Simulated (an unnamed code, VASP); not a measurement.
# BeZn3Te4 in VASP and in the unnamed code

File INCAR:

```
ALGO = Normal
EDIFF = 1E-7
EDIFFG = -0.04
ENCUT = 600
GGA = PE
GGA_COMPAT = F
IBRION = 2
ISIF = 3
ISMEAR = 0
LASPH = T
LCHARG = F
LREAL = F
LWAVE = F
NELM = 120
NELMIN = 4
NSW = 90
PREC = Accurate
SIGMA = 0.1
```

Contents of KPOINTS:

```
k-points
0
Gamma
  4 4 4
```

The input POSCAR:

```
BeZn3Te4
1.0
   -2.8718692700      2.8718692700      5.7437385400
    2.8718692700     -2.8718692700      5.7437385400
    2.8718692700      2.8718692700     -5.7437385400
Be Zn Te
1 3 4
Direct
    0.5000000000      0.5000000000      0.0000000000
    0.0000000000      0.0000000000      0.0000000000
    0.2500000000      0.7500000000      0.5000000000
    0.7500000000      0.2500000000      0.5000000000
    0.8750000000      0.8750000000      0.5000000000
    0.3750000000      0.3750000000      0.5000000000
    0.1250000000      0.6250000000      0.0000000000
    0.6250000000      0.1250000000      0.0000000000
```

Input for the unnamed code:

```yaml
crystal:
  lattice:
    - [-2.87186927, 2.87186927, 5.74373854]
    - [2.87186927, -2.87186927, 5.74373854]
    - [2.87186927, 2.87186927, -5.74373854]
  atoms:
    - { symbol: Be, position: [0.5, 0.5, 0.0] }
    - { symbol: Zn, position: [0.0, 0.0, 0.0] }
    - { symbol: Zn, position: [0.25, 0.75, 0.5] }
    - { symbol: Zn, position: [0.75, 0.25, 0.5] }
    - { symbol: Te, position: [0.875, 0.875, 0.5] }
    - { symbol: Te, position: [0.375, 0.375, 0.5] }
    - { symbol: Te, position: [0.125, 0.625, 0.0] }
    - { symbol: Te, position: [0.625, 0.125, 0.0] }
basis:
  ecutwfc: 420
kpoints:
  mp_grid: { grid: [4, 4, 4] }
hamiltonian:
  xc: pbe
scf:
  occupations: { method: gaussian, width: 0.1 }
  lower_state_search: "off"
output:
  forces: true
  stress: true
  eigenvalues: true
relax:
  adjacent_minimum: "off"
  f_tol: 0.04
  max_steps: 70
  cell: { stress_tol: 0.4 }
```

Alike in both runs: task relaxation of cell and atoms; functional PBE; k mesh 4 × 4 × 4; occupations gaussian, width 0.1 eV; no spin polarisation.

```csv
,VASP,unnamed code
version,VASP 6.6.1,unnamed code
potentials or method,"VASP PAW PBE potentials, release 64 (Be, Zn, Te)","scalar-relativistic, plane waves, PAW"
plane-wave cutoff (eV),600,420
valence electrons in the cell,62,102
```

```csv
,VASP,unnamed code,unnamed code less VASP
"gap on the k mesh at the Fermi level, each at its own relaxed structure (eV)",1.58,1.61,+0.025
relaxed volume (Å³/atom),27.75,27.63,-0.125
relaxed length of the cell vector where the two differ most in proportion (Å),7.413,7.400,-0.0131
```

VASP's potentials hold 62 valence electrons a cell and the unnamed code's 102, so a difference there can come from the potentials and not from the codes.

Spin-orbit coupling is off throughout. Noted on VASP's run: the volume moved by over 15 %.

Cost of the runs:

|  | VASP | unnamed code |
| --- | --- | --- |
| wall time | not given | 143 s |
| run on | 1 core | 1 thread |
| processor | virtual AMD Turin | Intel Xeon at 2.5 GHz (Skylake/Cascade Lake) |
| launch command | `mpirun -np 1 vasp_std > vasp.out` | `dft run input.yaml --threads 1 --pin off --max-ram 2560MiB --backend cpu --events-out ev --progress --plain --runs-dir out` |

Each run was timed once on a shared host, so it is rough. The unnamed code's time covers its whole relaxation, of 5 steps. The unnamed code was a development build. These times show the scale of the cost.
